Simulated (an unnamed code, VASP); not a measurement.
Cd2SO: VASP beside the unnamed code

```
O Cd S
1.0
     3.95777    0.00000    0.00000
     0.00000    3.95777    0.00000
     0.00000    0.00000    5.34040
O Cd S
1 2 1
Direct
  0.00000 0.00000 0.00000
  0.00000 0.50000 0.79685
  0.50000 0.00000 0.20315
  0.50000 0.50000 0.50000
```

Alike in both runs: task single point; functional r2SCAN; k mesh 6 × 6 × 4; occupations fermi-dirac, width 0.02 eV; no spin polarisation.

|  | VASP | unnamed code |
| --- | --- | --- |
| version | VASP 6.6.1 | unnamed code |
| potentials or method | VASP PAW PBE potentials, release 64 (O, Cd, S) | plane waves, PAW |
| plane-wave cutoff (eV) | 520 | 500 |
| valence electrons in the cell | 36 | 52 |

```csv
,VASP,unnamed code,unnamed code less VASP
pressure (GPa),-1.6,-2.3,-0.64
rms of the force components (eV/Å),0.027,0.010,-0.0170
```

VASP's potentials were made for PBE, not for r2SCAN. With one functional, cell and mesh, what is left measures potentials, basis and numerics. VASP's potentials hold 36 valence electrons a cell and the unnamed code's 52, so a difference there can come from the potentials and not from the codes.

Cost of the runs:

|  | VASP | unnamed code |
| --- | --- | --- |
| wall time | not given | 8.4 s |
| run on | 1 core | 2 threads |
| processor | Intel Xeon 8259CL | Arm Neoverse V1 |
| launch command | `mpirun -np 1 vasp_std > vasp.out` | `dft run input.yaml --threads 2 --pin off --max-ram 2764MiB --backend cpu --events-out ev --progress --plain --runs-dir out` |

Each run was timed once on a host shared with other jobs, which can slow it. A run may also have computed things that aren't shown. The unnamed code was a development build.
